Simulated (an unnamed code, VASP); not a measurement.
# One calculation of SiRu, two programs

```xyz
2
Lattice="2.8935 0.0000 0.0000 0.0000 2.8935 0.0000 0.0000 0.0000 2.8935" Properties=species:S:1:pos:R:3 pbc="T T T"
Si    1.4467    1.4467    1.4467
Ru    0.0000    0.0000    0.0000
```

Alike in both runs: functional LDA; k mesh 12 × 12 × 12; occupations gaussian, width 0.1 eV; no spin polarisation.

The unnamed code relaxed the structure, and its values are those at the end. VASP's run is a single point on that final structure, the one shown.

|  | VASP | unnamed code |
| --- | --- | --- |
| version | VASP 6.6.1 | unnamed code |
| potentials or method | VASP PAW LDA potentials, release 64 (Si, Ru_pv), cutoff 500 eV | scalar-relativistic, plane waves, PAW |
| valence electrons in the cell | 18 | 20 |

```tsv
	VASP	unnamed code	unnamed code less VASP
gap on the k mesh at the Fermi level (eV)	none	none	-
pressure (GPa)	0.7	0.0	-0.72
```

LDA's correlation is that of Perdew and Zunger in VASP and of Perdew and Wang (1992) in the unnamed code. A gap of «none» marks a metal or a gap that the smearing closes. VASP's potentials hold 18 valence electrons a cell and the unnamed code's 20, so a difference there can come from the potentials and not from the codes.

Run times:

- unnamed code: 4.6 s of wall time on 2 threads of an Intel Xeon at 2.3 GHz, started by `dft run input.yaml --threads 2 --pin off --max-ram 6144MiB --backend cpu --events-out ev --progress --plain --runs-dir out`.

Each time is that of a single run on a shared host, so it is rough. The unnamed code's time covers its whole relaxation, of 5 steps. The unnamed code was a development build. These times show the scale of the cost.
